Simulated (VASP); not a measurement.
K, 1 atom in the cell. Symmetry: Im-3m, No. 229, cubic system. The conventional cell has a = 5.148 Å, b = 5.148 Å, c = 5.148 Å, α = 90.00°, β = 90.00°, γ = 90.00°. K (site symmetry m-3m) has 14 K at 4.46 to 5.15 Å within 5.8 Å. 

* Program: VASP 6.6.1
* Task: single point
* Functional: LDA
* Potentials or basis: VASP PAW LDA potentials, release 64 (K_sv)
* Cutoff: 520 eV
* k mesh: 12 × 12 × 12
* Occupations: gaussian, width 0.1 eV
* Spin: no spin polarisation
* Dipole correction: no
* Further INCAR settings: ALGO = Normal; EDIFF = 1e-07; NBANDS = 10

Potentials or basis: VASP PAW LDA potentials, release 64 (K_sv).

Command:

```console
$ cat potpaw_LDA.64/K_sv/POTCAR > POTCAR
$ mpirun -np 1 vasp_std > vasp.out
```

Hardware: 1 thread of Intel Xeon 8481C, with other jobs on the host.

**Question.** How long does it take, and how much memory?

**Answer.** Run time: 31 s on 1 thread of Intel Xeon 8481C, with other jobs on the host, peak memory 0.19 GiB. Counts: scf iterations 11, k points 72.
